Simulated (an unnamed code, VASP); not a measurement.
**Two plane-wave programs on MgTeF6**

```
CELL_PARAMETERS angstrom
5.04062 0.00000 0.00000
0.00000 5.04062 0.00000
0.00000 0.00000 5.04062
ATOMIC_POSITIONS crystal
Mg 0.00000 0.00000 0.00000
Te 0.50000 0.50000 0.50000
F 0.50000 0.00000 0.00000
F 0.00000 0.50000 0.00000
F 0.00000 0.00000 0.50000
F 0.00000 0.50000 0.50000
F 0.50000 0.00000 0.50000
F 0.50000 0.50000 0.00000
```

Alike in both runs: task relaxation of cell and atoms; functional PBE; k mesh 4 × 4 × 4; occupations gaussian, width 0.1 eV; no spin polarisation.

|  | VASP | unnamed code |
| --- | --- | --- |
| version | VASP 6.6.1 | unnamed code |
| potentials or method | VASP PAW PBE potentials, release 64 (Mg, Te, F), cutoff 600 eV | scalar-relativistic, plane waves, PAW |
| valence electrons in the cell | 50 | 68 |

VASP gave:

* gap on the k mesh at the Fermi level, each at its own relaxed structure (eV): 0.36
* relaxed volume (Å³/atom): 11.54
* relaxed length of the cell vector where the two differ most in proportion (Å): 4.520

Estimate the unnamed code's values.

gap on the k mesh at the Fermi level, each at its own relaxed structure (eV): 0.36; relaxed volume (Å³/atom): 11.66; relaxed length of the cell vector where the two differ most in proportion (Å): 4.535.

VASP's potentials hold 50 valence electrons a cell and the unnamed code's 68, so a difference there can come from the potentials and not from the codes.

Neither program's run includes spin-orbit coupling. Noted on VASP's run: the volume moved by over 15 %.

How long it took:

- unnamed code: 24 s of wall time on 1 thread of an Intel Xeon Platinum 8175M (Skylake/Cascade Lake), started by `dft run input.yaml --threads 1 --pin off --max-ram 2048MiB --backend cpu --events-out ev --progress --plain --runs-dir out`.

Each run was timed once on a host shared with other jobs, which can slow it. The unnamed code's time covers its whole relaxation, of 7 steps. The unnamed code was a development build. These times show the scale of the cost.
